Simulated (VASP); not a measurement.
# In3GaAs4 (I-42m) in VASP: further runs

Runs on In3GaAs4. Level: r2SCAN. Tasks: single point.

All numbers are computed with VASP 6.6.1; they aren't measurements. Logs are shortened: lines on timing, memory, paths and dates and some standing lists are left out, and cuts for length are marked.

**1. The cell of the first run**

It takes space group I-42m (No. 121, tetragonal). Conventional cell: a = 5.939 Å, b = 5.939 Å, c = 11.860 Å, α = 90.00°, β = 90.00°, γ = 90.00°. Within 3.2 Å of Ga (site symmetry -42m) lie 4 As at 2.45 Å. As (site symmetry m) has 1 Ga at 2.45 Å and 3 In at 2.61 to 2.63 Å within 3.2 Å. Within 3.4 Å of In (site symmetry -4) lie 4 As at 2.61 Å. Within 3.5 Å of In (site symmetry -42m) lie 4 As at 2.63 Å.

**2. Single point, r2SCAN (26.14 Å³/atom)**

Contents of POSCAR:

```
In3GaAs4
1.0
   -2.9694789598      2.9694789598      5.9299407334
    2.9694789598     -2.9694789598      5.9299407334
    2.9694789598      2.9694789598     -5.9299407334
Ga As In
1 4 3
Direct
    0.0000000000      0.0000000000      0.0000000000
    0.3570080130      0.3570080130      0.4741751742
    0.1171671612      0.6429919870      0.0000000000
    0.8828328388      0.8828328388      0.5258248258
    0.6429919870      0.1171671612      0.0000000000
    0.7500000000      0.2500000000      0.5000000000
    0.5000000000      0.5000000000      0.0000000000
    0.2500000000      0.7500000000      0.5000000000
```

Contents of INCAR.step1:

```
  PREC = Accurate
  ENCUT = 520
  ISMEAR = -1
  SIGMA = 0.02
  LREAL = F
  LASPH = T
  NELM = 80
  NBANDS = 46
  GGA = PE
  ALGO = Normal
  EDIFF = 1E-4
  LWAVE = T
  LCHARG = F
```

Contents of INCAR.step2:

```
  PREC = Accurate
  ENCUT = 520
  EDIFF = 1E-6
  ISMEAR = -1
  SIGMA = 0.02
  LREAL = F
  LASPH = T
  NELM = 80
  ALGO = Normal
  ISIF = 2
  LWAVE = F
  LCHARG = F
  METAGGA = R2SCAN
  LMIXTAU = T
  NBANDS = 46
  ISTART = 1
```

Contents of KPOINTS:

```
regular mesh
0
Gamma
  6 6 6
```

Potentials or basis: VASP PAW PBE potentials, release 64 (Ga_d, As, In_d).

Run with:

```console
> cat potpaw_PBE.64/Ga_d/POTCAR potpaw_PBE.64/As/POTCAR potpaw_PBE.64/In_d/POTCAR > POTCAR
> cp INCAR.step1 INCAR
> mpirun -np 1 vasp_std > vasp.out
> cp INCAR.step2 INCAR
> mpirun -np 1 vasp_std > vasp.out
```

OUTCAR:

```text
PREC = Accurate
   ENCUT = 520
   EDIFF = 1E-6
   ISMEAR = -1
   LREAL = F
   LASPH = T
   NELM = 80
   ISIF = 2
   METAGGA = R2SCAN
   ISTART = 1

 ion  position               nearest neighbor table
   1  0.000  0.000  0.000-   2 2.45   3 2.45   4 2.45   5 2.45
   2  0.357  0.357  0.474-   1 2.45   6 2.61   8 2.61   7 2.63
   3  0.117  0.643  0.000-   1 2.45   8 2.61   6 2.61   7 2.63
   4  0.883  0.883  0.526-   1 2.45   6 2.61   8 2.61   7 2.63
   5  0.643  0.117  0.000-   1 2.45   6 2.61   8 2.61   7 2.63
   6  0.750  0.250  0.500-   2 2.61   3 2.61   4 2.61   5 2.61
   7  0.500  0.500  0.000-   4 2.63   3 2.63   5 2.63   2 2.63
   8  0.250  0.750  0.500-   2 2.61   4 2.61   5 2.61   3 2.61

  LATTYP: Found a body centered tetragonal cell.
 ALAT       =     5.9389579196
 C/A-ratio  =     1.9969633776

  Lattice vectors:

 A1 = (  -2.9694789598,   2.9694789598,   5.9299407334)
 A2 = (   2.9694789598,  -2.9694789598,   5.9299407334)
 A3 = (   2.9694789598,   2.9694789598,  -5.9299407334)

Analysis of symmetry for initial positions (statically):
=====================================================================
 Subroutine PRICEL returns:
 Original cell was already a primitive cell.

 Routine SETGRP: Setting up the symmetry group for a
 body centered tetragonal supercell.

 Subroutine GETGRP returns: Found  8 space group operations
 (whereof  8 operations were pure point group operations)
 out of a pool of 16 trial point group operations.

The static configuration has the point symmetry D_2d.

Analysis of symmetry for dynamics (positions and initial velocities):
=====================================================================
 Subroutine PRICEL returns:
 Original cell was already a primitive cell.

 Routine SETGRP: Setting up the symmetry group for a
 body centered tetragonal supercell.

 Subroutine GETGRP returns: Found  8 space group operations
 (whereof  8 operations were pure point group operations)
 out of a pool of 16 trial point group operations.

The dynamic configuration has the point symmetry D_2d.

 Subroutine INISYM returns: Found  8 space group operations
 (whereof  8 operations are pure point group operations),
 and found     1 'primitive' translations

----------------------------------------------------------------------------------------

                                     Primitive cell

  volume of cell :     209.1563

  direct lattice vectors                    reciprocal lattice vectors
    -2.969478960  2.969478960  5.929940733     0.000000000  0.168379708  0.084317875
     2.969478960 -2.969478960  5.929940733     0.168379708  0.000000000  0.084317875
     2.969478960  2.969478960 -5.929940733     0.168379708  0.168379708  0.000000000

  length of vectors
     7.266347617  7.266347617  7.266347617     0.188311524  0.188311524  0.238124867

  position of ions in fractional coordinates (direct lattice)
     0.000000000  0.000000000  0.000000000
     0.357008013  0.357008013  0.474175174
     0.117167161  0.642991987  0.000000000
     0.882832839  0.882832839  0.525824826
     0.642991987  0.117167161  0.000000000
     0.750000000  0.250000000  0.500000000
     0.500000000  0.500000000  0.000000000
     0.250000000  0.750000000  0.500000000

  ion indices of the primitive-cell ions
   primitive index   ion index
                 1           1
                 2           2
                 3           3
                 4           4
                 5           5
                 6           6
                 7           7
                 8           8

----------------------------------------------------------------------------------------

 KPOINTS: regular mesh

Automatic generation of k-mesh.
 Grid dimensions read from file:
 generate k-points for:    6    6    6

 Generating k-lattice:

  Cartesian coordinates                     Fractional coordinates (reciprocal lattice)
     0.000000000  0.028063285  0.014052979     0.166666667  0.000000000 -0.000000000
     0.028063285  0.000000000  0.014052979     0.000000000  0.166666667 -0.000000000
     0.028063285  0.028063285  0.000000000     0.000000000  0.000000000  0.166666667

  Length of vectors
     0.031385254  0.031385254  0.039687478

  Shift w.r.t. Gamma in fractional coordinates (k-lattice)
     0.000000000  0.000000000  0.000000000

 Subroutine IBZKPT returns following result:
 ===========================================

 Found     30 irreducible k-points:

 Following reciprocal coordinates:
            Coordinates               Weight
  0.000000  0.000000  0.000000      1.000000
  0.166667  0.000000  0.000000      8.000000
  0.333333  0.000000  0.000000      8.000000
  0.500000  0.000000 -0.000000      4.000000
  0.166667  0.166667  0.000000      8.000000
  0.333333  0.166667  0.000000     16.000000
[... 16 lines left out ...]
 -0.333333 -0.333333  0.166667      8.000000
 -0.166667 -0.333333  0.166667      8.000000
 [... further k-points ...]
   k-points           NKPTS =     30   k-points in BZ     NKDIM =     30   number of bands    NBANDS=     46
   number of dos      NEDOS =    301   number of ions     NIONS =      8
   total plane-waves  NPLWV = 157464
   dimension x,y,z NGX =    54 NGY =   54 NGZ =   54
   dimension x,y,z NGXF=   108 NGYF=  108 NGZF=  108
   ions per type =               1   4   3
   NGX,Y,Z   is equivalent  to a cutoff of  12.35, 12.35, 12.35 a.u.
   NGXF,Y,Z  is equivalent  to a cutoff of  24.71, 24.71, 24.71 a.u.
 SYSTEM =  unknown system
   PREC   = accura    normal or accurate (medium, high low for compatibility)
   ISTART =      1    job   : 0-new  1-cont  2-samecut
   ICHARG =      0    charge: 1-file 2-atom 10-const
   ISPIN  =      1    spin polarized calculation?
   LNONCOLLINEAR =      F non collinear calculations
   LSORBIT =      F    spin-orbit coupling
   LASPH  =      T    aspherical Exc in radial PAW
   ENCUT  =  520.0 eV  38.22 Ry    6.18 a.u.  13.51 13.51 13.51*2*pi/ulx,y,z
   NELM   =     80;   NELMIN=  2; NELMDL=  0     # of ELM steps
   EDIFF  = 0.1E-05   stopping-criterion for ELM
   LREAL  =      F    real-space projection
   EDIFFG = 0.1E-04   stopping-criterion for IOM
   NSW    =      0    number of steps for IOM
   IBRION =     -1    ionic relax: 0-MD 1-quasi-New 2-CG
   NFREE  =      0    steps in history (QN), initial steepest desc. (CG)
   ISIF   =      2    stress and relaxation
   ISYM   =      2    0-nonsym 1-usesym 2-fastsym
   POTIM  = 0.5000    time-step for ionic-motion
   TEBEG  =    0.0;   TEEND  =   0.0 temperature during run
   PSTRESS=    0.0 pullay stress
   NELECT =      72.0000    total number of electrons
   NUPDOWN=      -1.0000    fix difference up-down
   EMIN   =  10.00;   EMAX   =-10.00  energy-range for DOS
   EFERMI =   0.00;   METHOD = LEGACY
   ISMEAR =    -1;   SIGMA  =   0.02  broadening in eV -4-tet -1-fermi 0-gaus
   EFERMI_NEDOS =   21; number of points for ismear=-14 and -15
   IALGO  =     38    algorithm
   IMIX   =      4    mixing-type and parameters
     AMIX     =   0.40;   BMIX     =  1.00
     AMIX_MAG =   1.60;   BMIX_MAG =  1.00
  volume/ion in A,a.u.               =      26.14       176.43
  Fermi-wavevector in a.u.,A,eV,Ry     =   1.147349  2.168174 17.910828  1.316409
  Thomas-Fermi vector in A             =   2.284029
   LORBIT       =      0    0 simple, 1 ext, 2 COOP (PROOUT), +10 PAW based schemes
   METAGGA = R2SCAN    functional components
   LHFCALC =     F    Hartree Fock is set to
   AEXX    =    0.0000 exact exchange contribution
   IVDW    =     0    specifies the selected vdW correction
   LEPSILON=     F    determine dielectric tensor
   LRPA    =     F    only Hartree local field effects (RPA)
 non-spin polarized calculation
  energy-cutoff  :      520.00
  volume of cell :      209.16
 maximum number of plane-waves:      5656
   NGX = 27   NGY = 27   NGZ = 27

 number of electron      71.9999982 magnetization

 Free energy of the ion-electron system (eV)
  ---------------------------------------------------
  ext. energy  EPLUGINS =         0.00000000
  ---------------------------------------------------
  free energy    TOTEN  =      -141.12724433 eV

  energy without entropy =     -141.12724409  energy(sigma->0) =     -141.12724421

 E-fermi :   4.4474     XC(G=0):  -9.8342

 val. band max:        4.2366250390   @ k =   0.0000   0.0000   0.0000
 cond. band min:       4.6424173626   @ k =   0.0000   0.0000   0.0000
 fundamental gap:      0.4057923235
 Fermi energy:         4.4474411923

 k-point     1 :       0.0000    0.0000    0.0000
  band No.  band energies     occupation
      1     -11.0237      2.00000
      2     -11.0192      2.00000
      3     -11.0192      2.00000
      4     -10.9086      2.00000
      5     -10.9065      2.00000
      6     -10.7591      2.00000
[... 38 lines left out ...]
     45       8.9899      0.00000
     46       8.9944      0.00000

 k-point     2 :       0.1667    0.0000    0.0000
  band No.  band energies     occupation
      1     -11.0217      2.00000
      2     -11.0183      2.00000
      3     -11.0179      2.00000
      4     -10.9085      2.00000
      5     -10.9065      2.00000
      6     -10.7609      2.00000
[... 38 lines left out ...]
     45       9.0132      0.00000
     46       9.4931      0.00000

 k-point     3 :       0.3333    0.0000    0.0000
  band No.  band energies     occupation
      1     -11.0191      2.00000
      2     -11.0158      2.00000
      3     -11.0140      2.00000
      4     -10.9085      2.00000
      5     -10.9063      2.00000
      6     -10.7725      2.00000
[... 38 lines left out ...]
     45       9.6233      0.00000
     46       9.8645      0.00000

 k-point     4 :       0.5000    0.0000   -0.0000
  band No.  band energies     occupation
      1     -11.0181      2.00000
      2     -11.0144      2.00000
      3     -11.0116      2.00000
      4     -10.9085      2.00000
      5     -10.9062      2.00000
      6     -10.7789      2.00000
[... 920 lines left out ...]
     45       9.2739      0.00000
     46       9.5902      0.00000

 k-point    23 :      -0.3333   -0.3333    0.1667
  band No.  band energies     occupation
      1     -11.0208      2.00000
      2     -11.0199      2.00000
      3     -11.0136      2.00000
      4     -10.9087      2.00000
      5     -10.9066      2.00000
      6     -10.7788      2.00000
[... 38 lines left out ...]
     45       9.6418      0.00000
     46       9.8323      0.00000

 k-point    24 :      -0.1667   -0.3333    0.1667
  band No.  band energies     occupation
      1     -11.0212      2.00000
      2     -11.0202      2.00000
      3     -11.0167      2.00000
      4     -10.9087      2.00000
      5     -10.9066      2.00000
      6     -10.7679      2.00000
[... 38 lines left out ...]
     45       9.0363      0.00000
     46       9.5571      0.00000

 [... further k-points ...]
[... 5 lines left out ...]
  --------------------------------------------------------------------------------------
  -------------------------------------------------------------------------------------
  Total        2.6001984      2.6001984      2.5961001      0.0000000      0.0000000      0.0000000
  in kB       19.9180227     19.9180227     19.8866289      0.0000000      0.0000000      0.0000000
  external PRESSURE =      19.9075581 kB  Pullay stress =       0.0000000 kB

 VOLUME and BASIS-vectors are now :
 -----------------------------------------------------------------------------
  energy-cutoff  :      520.00
  volume of cell :      209.16
      direct lattice vectors                 reciprocal lattice vectors
    -2.969478960  2.969478960  5.929940733     0.000000000  0.168379708  0.084317875
     2.969478960 -2.969478960  5.929940733     0.168379708  0.000000000  0.084317875
     2.969478960  2.969478960 -5.929940733     0.168379708  0.168379708  0.000000000

 POSITION                                       TOTAL-FORCE (eV/Angst)
 -----------------------------------------------------------------------------------
      0.00000      0.00000      0.00000        -0.000000     -0.000000      0.000000
      1.40805      1.40805      1.42224        -0.005988     -0.005988     -0.013749
      1.56143     -1.56143      4.50770         0.005988     -0.005988      0.013749
      1.56143      1.56143      7.35218         0.005988      0.005988     -0.013749
     -1.56143      1.56143      4.50770        -0.005988      0.005988      0.013749
      0.00000      2.96948      2.96497        -0.000000     -0.000000     -0.000000
      0.00000      0.00000      5.92994        -0.000000     -0.000000      0.000000
      2.96948      0.00000      2.96497        -0.000000     -0.000000      0.000000
 -----------------------------------------------------------------------------------
    total drift:                               -0.000010     -0.000010      0.000077

  FREE ENERGIE OF THE ION-ELECTRON SYSTEM (eV)
  ---------------------------------------------------
  free  energy   TOTEN  =      -141.1272443309 eV

  energy  without entropy=     -141.1272440880  energy(sigma->0) =     -141.12724421
```

Wall time 41 min (1 thread of Oxide Virtual Turin-like, shared host); peak memory 0.58 GiB.

What came out:

- Free energy: -141.1272 eV
- Pressure: 2.0 GPa
- Largest force: 0.016 eV/Å
- Band gap on the k mesh: 0.41 eV

Forces on the atoms (eV/Å):
```
Ga   0.000  0.000  0.000
As  -0.006 -0.006 -0.014
As   0.006 -0.006  0.014
As   0.006  0.006 -0.014
As  -0.006  0.006  0.014
In   0.000  0.000  0.000
In   0.000  0.000  0.000
In   0.000  0.000  0.000
```

Caveat: semilocal functionals underestimate gaps, and a narrow one can read as zero; the PAW data sets were made with another functional, which shifts forces and pressure a little; spin-orbit coupling is left out, which moves the levels of the heavy elements.

**3. Single point, r2SCAN**

This run uses another cell than the first one, of 26.95 Å³/atom.

Edit POSCAR of step 2 so:

```diff
@@ -2,5 +2,5 @@
 1.0
-   -2.9694789598      2.9694789598      5.9299407334
-    2.9694789598     -2.9694789598      5.9299407334
-    2.9694789598      2.9694789598     -5.9299407334
+   -2.9997818585      2.9997818585      5.9904545123
+    2.9997818585     -2.9997818585      5.9904545123
+    2.9997818585      2.9997818585     -5.9904545123
 Ga As In
```

Contents of INCAR.step1:

```
PREC = Accurate
ENCUT = 520
ISMEAR = -1
SIGMA = 0.02
LREAL = False
LASPH = True
NELM = 80
NBANDS = 46
GGA = PE
ALGO = Normal
EDIFF = 1E-4
LWAVE = True
LCHARG = False
```

Contents of INCAR.step2:

```
PREC = Accurate
ENCUT = 520
EDIFF = 1E-7
ISMEAR = -1
SIGMA = 0.02
LREAL = False
LASPH = True
NELM = 80
ALGO = Normal
ISIF = 2
LWAVE = False
LCHARG = False
METAGGA = R2SCAN
LMIXTAU = True
NBANDS = 46
ISTART = 1
```

Contents of KPOINTS:

```
Automatic mesh
0
Gamma
  6 6 6
```

Potentials or basis: VASP PAW PBE potentials, release 64 (Ga_d, As, In_d).

Run with:

```console
> cat potpaw_PBE.64/Ga_d/POTCAR potpaw_PBE.64/As/POTCAR potpaw_PBE.64/In_d/POTCAR > POTCAR
> cp INCAR.step1 INCAR
> mpirun -np 1 vasp_std > vasp.out
> cp INCAR.step2 INCAR
> mpirun -np 1 vasp_std > vasp.out
```

Run time: 38 min. Hardware: 1 thread of Oxide Virtual Turin-like, shared host; peak memory 0.61 GiB.

The run converged. Its results:

| Item | Value |
| --- | --- |
| Free energy | -141.1676 eV |
| Pressure | 0.0 GPa |
| Band gap on the k mesh | 0.22 eV |

Forces on the atoms (eV/Å):
```
Ga   0.000  0.000  0.000
As   0.002  0.002  0.000
As  -0.002  0.002  0.000
As  -0.002 -0.002  0.000
As   0.002 -0.002  0.000
In   0.000  0.000  0.000
In   0.000  0.000  0.000
In   0.000  0.000  0.000
```

Levels at points of the mesh, in eV from the valence-band top:
| k point | band 32 | band 33 | band 34 | band 35 | band 36 | band 37 | band 38 | band 39 | band 40 | band 41 |
| --- | --- | --- | --- | --- | --- | --- | --- | --- | --- | --- |
| (0.00, 0.00, 0.00) | -2.35 | -2.35 | -0.03 | 0.00 | 0.00 | 0.22 | 1.84 | 2.22 | 4.15 | 4.15 |
| (0.50, 0.00, 0.00) | -1.99 | -1.94 | -1.89 | -1.15 | -1.05 | 2.95 | 3.31 | 3.31 | 3.63 | 3.67 |
| (0.50, 0.50, 0.00) | -1.16 | -1.04 | -0.97 | -0.93 | -0.83 | 1.12 | 1.37 | 2.64 | 3.19 | 4.72 |
| (0.50, 0.50, 0.50) | -2.29 | -1.58 | -1.58 | -1.33 | -1.33 | 1.87 | 1.87 | 2.18 | 2.29 | 2.47 |

Caveat: semilocal functionals underestimate gaps, and a narrow one can read as zero; the PAW data sets were made with another functional, which shifts forces and pressure a little; spin-orbit coupling is left out, which moves the levels of the heavy elements.
